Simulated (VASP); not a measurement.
A run of VASP 6.6.1:

The input INCAR:

```
SYSTEM = CdF2
PREC = Accurate
ENCUT = 600
EDIFF = 1E-6
ISMEAR = 0
SIGMA = 0.01
LREAL = .FALSE.
LASPH = .TRUE.
NELM = 120
ALGO = Normal
ISIF = 2
LWAVE = .FALSE.
LCHARG = .FALSE.
GGA = PE
NBANDS = 35
GGA_COMPAT = .FALSE.
```

Contents of KPOINTS:

```
regular mesh
0
G
  2 4 4
  0 0 0
```

File POSCAR:

```
CdF2
1.0
    0.0000000000      5.4800000000      5.4800000000
    2.7400000000      0.0000000000      2.7400000000
    2.7400000000      0.0000000000     -2.7400000000
Cd F
2 4
Direct
    0.0000000000      0.0000000000      0.0000000000
    0.5000000000      0.0000000000      0.0000000000
    0.2500000000      0.2500000000      0.2500000000
    0.7500000000      0.7500000000      0.7500000000
    0.7500000000      0.2500000000      0.2500000000
    1.2500000000      0.7500000000      0.7500000000
```

Potentials or basis: VASP PAW PBE potentials, release 64 (Cd, F).

Command:

```bash
$ cat potpaw_PBE.64/Cd/POTCAR potpaw_PBE.64/F/POTCAR > POTCAR
$ mpirun -np 1 vasp_std > vasp.out
```

Hardware: 1 thread of Intel(R) Xeon(R) Processor (Emerald Rapids), with other jobs on the host.

Task: How long does it take, and how much memory?

Result: It took 29 s on 1 thread of Intel(R) Xeon(R) Processor (Emerald Rapids) (shared host), peak memory 0.25 GiB. Counts: scf iterations 14, k points 10.
